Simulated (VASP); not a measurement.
# SiC (R-3m) in VASP: G0W0 quasiparticle levels with PBE

Aim: the G0W0 quasiparticle levels of SiC with PBE.

All numbers are computed with VASP 6.6.1; they aren't measurements. Logs are shortened: lines on timing, memory, paths and dates and some standing lists are left out, and cuts for length are marked.

### 1 The cell of the first run

It takes space group R-3m (No. 166, trigonal). The conventional cell has a = 3.083 Å, b = 3.083 Å, c = 15.964 Å, α = 90.00°, β = 90.00°, γ = 120.00°. C (site symmetry 3m) has 1 C at 1.62 Å and 3 Si at 1.90 Å within 2.2 Å. Si (site symmetry 3m) has 3 C at 1.90 Å and 1 Si at 2.38 Å within 2.5 Å.

### 2 G0W0 quasiparticle levels, PBE

Input file POSCAR:

```
SiC
1.0
    1.5415877839      0.8900361220      5.3212273301
   -1.5415877839      0.8900361220      5.3212273301
    0.0000000000     -1.7800722440      5.3212273301
C Si
2 2
Direct
    0.4491910689      0.4491910689      0.4491910689
    0.5508089311      0.5508089311      0.5508089311
    0.9254740589      0.9254740589      0.9254740589
    0.0745259411      0.0745259411      0.0745259411
```

Input file INCAR.step1:

```
  ALGO = Normal
  EDIFF = 1E-8
  ENCUT = 500
  GGA = PE
  ISMEAR = 0
  LASPH = True
  LCHARG = False
  LREAL = False
  LWAVE = True
  NELM = 60
  PREC = Accurate
  SIGMA = 0.01
```

Input file INCAR.step2:

```
  ALGO = Exact
  EDIFF = 1E-8
  ENCUT = 500
  GGA = PE
  ISMEAR = 0
  ISTART = 1
  LASPH = True
  LCHARG = False
  LOPTICS = True
  LREAL = False
  LWAVE = True
  NBANDS = 138
  NELM = 1
  PREC = Accurate
  SIGMA = 0.01
```

Input file INCAR.step3:

```
  ALGO = EVGW0
  EDIFF = 1E-8
  ENCUT = 500
  ENCUTGW = 120.0
  GGA = PE
  ISMEAR = 0
  ISTART = 1
  LASPH = True
  LCHARG = False
  LREAL = False
  LWAVE = False
  NBANDS = 138
  NBANDSGW = 16
  NELMGW = 1
  NOMEGA = 96
  OMEGAMAX = 20
  PREC = Accurate
  PRECFOCK = Fast
  SIGMA = 0.01
```

Input file KPOINTS:

```
k-points
0
Gamma
  6 6 6
```

Potentials or basis: VASP PAW PBE potentials, release 64 (C_GW, Si_GW).

Started as:

```
> cat potpaw_PBE.64/C_GW/POTCAR potpaw_PBE.64/Si_GW/POTCAR > POTCAR
> cp INCAR.step1 INCAR
> mpirun -np 1 vasp_std > vasp.out
> cp INCAR.step2 INCAR
> mpirun -np 1 vasp_std > vasp.out
> cp INCAR.step3 INCAR
> mpirun -np 1 vasp_std > vasp.out
```

OUTCAR:

```text
EDIFF = 1E-8
   ENCUT = 500
   ENCUTGW = 120.0
   GGA = PE
   ISMEAR = 0
   ISTART = 1
   LASPH = True
   LREAL = False
   NELMGW = 1
   PREC = Accurate
   PRECFOCK = Fast

 ion  position               nearest neighbor table
   1  0.449  0.449  0.449-   2 1.62   4 1.90   4 1.90   4 1.90
   2  0.551  0.551  0.551-   1 1.62   3 1.90   3 1.90   3 1.90
   3  0.925  0.925  0.925-   2 1.90   2 1.90   2 1.90   4 2.38
   4  0.075  0.075  0.075-   1 1.90   1 1.90   1 1.90   3 2.38

  LATTYP: Found a trigonal (rhomboedric) cell.
 ALAT       =     5.6110709755
 COS(alpha) =     0.8490354449

  Lattice vectors:

 A1 = (   1.5415877839,   0.8900361220,   5.3212273301)
 A2 = (  -1.5415877839,   0.8900361220,   5.3212273301)
 A3 = (   0.0000000000,  -1.7800722440,   5.3212273301)

Analysis of symmetry for initial positions (statically):
=====================================================================
 Subroutine PRICEL returns:
 Original cell was already a primitive cell.

 Routine SETGRP: Setting up the symmetry group for a
 trigonal (rhombohedral) supercell.

 Subroutine GETGRP returns: Found 12 space group operations
 (whereof 12 operations were pure point group operations)
 out of a pool of 12 trial point group operations.

The static configuration has the point symmetry D_3d.

Analysis of symmetry for dynamics (positions and initial velocities):
=====================================================================
 Subroutine PRICEL returns:
 Original cell was already a primitive cell.

 Routine SETGRP: Setting up the symmetry group for a
 trigonal (rhombohedral) supercell.

 Subroutine GETGRP returns: Found 12 space group operations
 (whereof 12 operations were pure point group operations)
 out of a pool of 12 trial point group operations.

The dynamic configuration has the point symmetry D_3d.

 Subroutine INISYM returns: Found 12 space group operations
 (whereof 12 operations are pure point group operations),
 and found     1 'primitive' translations

----------------------------------------------------------------------------------------

                                     Primitive cell

  volume of cell :      43.8065

  direct lattice vectors                    reciprocal lattice vectors
     1.541587784  0.890036122  5.321227330     0.324340920  0.187258317  0.062642190
    -1.541587784  0.890036122  5.321227330    -0.324340920  0.187258317  0.062642190
     0.000000000 -1.780072244  5.321227330     0.000000000 -0.374516635  0.062642190

  length of vectors
     5.611070976  5.611070976  5.611070976     0.379719309  0.379719309  0.379719309

  position of ions in fractional coordinates (direct lattice)
     0.449191069  0.449191069  0.449191069
     0.550808931  0.550808931  0.550808931
     0.925474059  0.925474059  0.925474059
     0.074525941  0.074525941  0.074525941

  ion indices of the primitive-cell ions
   primitive index   ion index
                 1           1
                 2           2
                 3           3
                 4           4

----------------------------------------------------------------------------------------

 KPOINTS: k-points

Automatic generation of k-mesh.
 Grid dimensions read from file:
 generate k-points for:    6    6    6

 Generating k-lattice:

  Cartesian coordinates                     Fractional coordinates (reciprocal lattice)
     0.054056820  0.031209720  0.010440365     0.166666667  0.000000000 -0.000000000
    -0.054056820  0.031209720  0.010440365     0.000000000  0.166666667 -0.000000000
     0.000000000 -0.062419439  0.010440365    -0.000000000 -0.000000000  0.166666667

  Length of vectors
     0.063286552  0.063286552  0.063286552

  Shift w.r.t. Gamma in fractional coordinates (k-lattice)
     0.000000000  0.000000000  0.000000000

 Subroutine IBZKPT returns following result:
 ===========================================

 Found     32 irreducible k-points:

 Following reciprocal coordinates:
            Coordinates               Weight
  0.000000  0.000000  0.000000      1.000000
  0.166667  0.000000  0.000000      6.000000
  0.333333  0.000000  0.000000      6.000000
  0.500000  0.000000  0.000000      3.000000
  0.166667  0.166667  0.000000      6.000000
  0.333333  0.166667  0.000000     12.000000
[... 16 lines left out ...]
  0.500000  0.500000  0.166667      6.000000
 -0.333333  0.500000  0.166667     12.000000
 [... further k-points ...]
   k-points           NKPTS =     32   k-points in BZ     NKDIM =    216   number of bands    NBANDS=    138
   number of dos      NEDOS =    301   number of ions     NIONS =      4
   total plane-waves  NPLWV =  74088
   dimension x,y,z NGX =    42 NGY =   42 NGZ =   42
   dimension x,y,z NGXF=    84 NGYF=   84 NGZF=   84
   ions per type =               2   2
   NGX,Y,Z   is equivalent  to a cutoff of  12.44, 12.44, 12.44 a.u.
   NGXF,Y,Z  is equivalent  to a cutoff of  24.89, 24.89, 24.89 a.u.
 SYSTEM =  unknown system
   PREC   = accura    normal or accurate (medium, high low for compatibility)
   ISTART =      1    job   : 0-new  1-cont  2-samecut
   ICHARG =      0    charge: 1-file 2-atom 10-const
   ISPIN  =      1    spin polarized calculation?
   LNONCOLLINEAR =      F non collinear calculations
   LSORBIT =      F    spin-orbit coupling
   LASPH  =      T    aspherical Exc in radial PAW
   ENCUT  =  500.0 eV  36.75 Ry    6.06 a.u.  10.23 10.23 10.23*2*pi/ulx,y,z
   NELM   =     60;   NELMIN=  2; NELMDL=  0     # of ELM steps
   EDIFF  = 0.1E-07   stopping-criterion for ELM
   LREAL  =      F    real-space projection
   EDIFFG = 0.1E-06   stopping-criterion for IOM
   NSW    =      0    number of steps for IOM
   IBRION =     -1    ionic relax: 0-MD 1-quasi-New 2-CG
   NFREE  =      0    steps in history (QN), initial steepest desc. (CG)
   ISIF   =      0    stress and relaxation
   ISYM   =      3    0-nonsym 1-usesym 2-fastsym
   POTIM  = 0.5000    time-step for ionic-motion
   TEBEG  =    0.0;   TEEND  =   0.0 temperature during run
   PSTRESS=    0.0 pullay stress
   NELECT =      16.0000    total number of electrons
   NUPDOWN=      -1.0000    fix difference up-down
   EMIN   =  10.00;   EMAX   =-10.00  energy-range for DOS
   EFERMI =   0.00;   METHOD = LEGACY
   ISMEAR =     0;   SIGMA  =   0.01  broadening in eV -4-tet -1-fermi 0-gaus
   EFERMI_NEDOS =   21; number of points for ismear=-14 and -15
   IALGO  =     38    algorithm
   IMIX   =      4    mixing-type and parameters
     AMIX     =   0.40;   BMIX     =  1.00
     AMIX_MAG =   1.60;   BMIX_MAG =  1.00
  volume/ion in A,a.u.               =      10.95        73.91
  Fermi-wavevector in a.u.,A,eV,Ry     =   1.170223  2.211400 18.632105  1.369421
  Thomas-Fermi vector in A             =   2.306684
   LORBIT       =      0    0 simple, 1 ext, 2 COOP (PROOUT), +10 PAW based schemes
   GGA     = PE    functional components
   LHFCALC =     T    Hartree Fock is set to
   PRECFOCK=fast      Normal, Fast or Accurate (Low or Medium for compatibility)
   ENCUT4O =  -1.0   cutoff for four orbital integrals eV
   NKREDX  =     1    reduce k-point grid by
   NKREDY  =     1    reduce k-point grid by
   NKREDZ  =     1    reduce k-point grid by
   AEXX    =    1.0000 exact exchange contribution
   HFSCREEN=    0.0000 screening length (either q_TF or 0.3 A-1)
   HFSCREENC=   0.0000 screening length for correlation (either q_TF or 0.3 A-1)
   ENCUTFOCK=  -1.0 apply spherical cutoff to Coloumb kernel
   IVDW    =     0    specifies the selected vdW correction
   LEPSILON=     F    determine dielectric tensor
   LRPA    =     F    only Hartree local field effects (RPA)
   LRPAFORCE           =     F    calculate RPA forces
   ENCUTGW             = 120.0    cutoff for response function in eV
   ENCUTGWSOFT         =  96.0    soft cutoff for Coulomb kernel in GW response function in eV
   ENCUTLF             =  -1.0    cutoff for local field effects
   NELMGW              =     1    number of iterations in solving QP/BSE equation
   NELMHF              =     1    number of iterations in the inner HF iteration
   NKREDLFX            =     1    NKREDLFY  =   1   NKREDLFZ  =   1
 non-spin polarized calculation
 Gauss-broadening in eV      SIGMA  =   0.01
  energy-cutoff  :      500.00
  volume of cell :       43.81
 maximum number of plane-waves:      1124
 NGX is ok and might be reduce to    42
   NGX = 21   NGY = 21   NGZ = 21
 maximum number of plane-waves:       136
 NGX is ok and might be reduce to    24

 QP shifts <psi_nk| G(iteration)W_0 |psi_nk>: iteration 1
 for sc-GW calculations column KS-energies equals QP-energies in previous step
 and V_xc(KS)=  KS-energies - (<T + V_ion + V_H > + <T+V_H+V_ion>^1  + <V_x>^1)

 k-point   1 :       0.0000    0.0000    0.0000
  band No.  KS-energies  QP-energies   sigma(KS)   V_xc(KS)     V^pw_x(r,r')   Z            occupation Imag(sigma)

      1      -8.3309      -9.1612     -14.3246     -13.1277     -22.1438       0.6937       2.0000       1.2727
      2      -4.4531      -5.2191     -14.3967     -13.3224     -20.9751       0.7129       2.0000       0.8154
      3      -1.3767      -2.0916     -12.8341     -11.8515     -17.5904       0.7276       2.0000       0.4627
      4       5.5662       5.1127     -15.2109     -14.6165     -17.8132       0.7629       2.0000       0.0559
      5       5.5662       5.1127     -15.2109     -14.6165     -17.8132       0.7629       2.0000       0.0559
      6       7.1852       6.7298     -14.3812     -13.7974     -15.9224       0.7800       2.0000       0.0366
[... 8 lines left out ...]
     15      14.6468      15.1318     -10.5355     -11.1548      -5.3955       0.7832       0.0000      -0.0904
     16      19.7404      19.9827      -9.9267     -10.2454      -3.3321       0.7605       0.0000      -0.3262

 k-point   2 :       0.1667    0.0000    0.0000
  band No.  KS-energies  QP-energies   sigma(KS)   V_xc(KS)     V^pw_x(r,r')   Z            occupation Imag(sigma)

      1      -7.8785      -8.6992     -14.4150     -13.2365     -22.1045       0.6964       2.0000       1.2126
      2      -4.0596      -4.8189     -14.4098     -13.3493     -20.8516       0.7159       2.0000       0.7652
      3      -0.9223      -1.6217     -13.0216     -12.0612     -17.6154       0.7281       2.0000       0.4077
      4       3.6765       3.1025     -14.4561     -13.6897     -17.5210       0.7489       2.0000       0.0835
      5       5.0808       4.5865     -15.0062     -14.3561     -17.7248       0.7603       2.0000       0.0598
      6       6.2313       5.7393     -14.5507     -13.9084     -16.8135       0.7660       2.0000       0.0529
[... 8 lines left out ...]
     15      16.0187      16.5609     -10.8343     -11.5373      -5.2808       0.7713       0.0000      -0.1325
     16      18.4818      18.9513     -10.3798     -10.9856      -4.5148       0.7751       0.0000      -0.2288
[... 421 lines left out ...]
 k-point  24 :      -0.3333    0.5000    0.1667
  band No.  KS-energies  QP-energies   sigma(KS)   V_xc(KS)     V^pw_x(r,r')   Z            occupation Imag(sigma)

      1      -5.5829      -6.3423     -15.3976     -14.3333     -22.5190       0.7135       2.0000       0.8870
      2      -2.5768      -3.3219     -14.2578     -13.2178     -20.1092       0.7165       2.0000       0.5907
      3      -0.6206      -1.3217     -13.4845     -12.5212     -18.1370       0.7278       2.0000       0.3516
      4       0.7552       0.0577     -13.7961     -12.8443     -18.0885       0.7329       2.0000       0.3056
      5       2.6601       2.0124     -13.7626     -12.8905     -17.0542       0.7427       2.0000       0.1131
      6       3.4084       2.8731     -14.7400     -14.0295     -17.7127       0.7533       2.0000       0.0862
[... 8 lines left out ...]
     15      18.0746      18.6945     -11.7498     -12.5786      -5.3010       0.7480       0.0000      -0.2774
     16      19.8100      20.4028     -11.4563     -12.2453      -4.7616       0.7513       0.0000      -0.3584

 [... further k-points ...]
```

It took 50 min on 1 thread of Intel Xeon 6975P-C (Granite Rapids), shared host; peak memory 1 GiB.

What came out:

```
Quasiparticle gap                                   : 1.06 eV
Least direct quasiparticle gap                      : 2.62 eV
Band gap of the starting levels on the mesh         : 0.49 eV
Least direct gap of the starting levels on the mesh : 1.81 eV
```

Caveat: the k points lie up to 0.40 Å⁻¹ apart; bands, screening cutoff and mesh are small and nothing is extrapolated, so the quasiparticle values aren't converged.
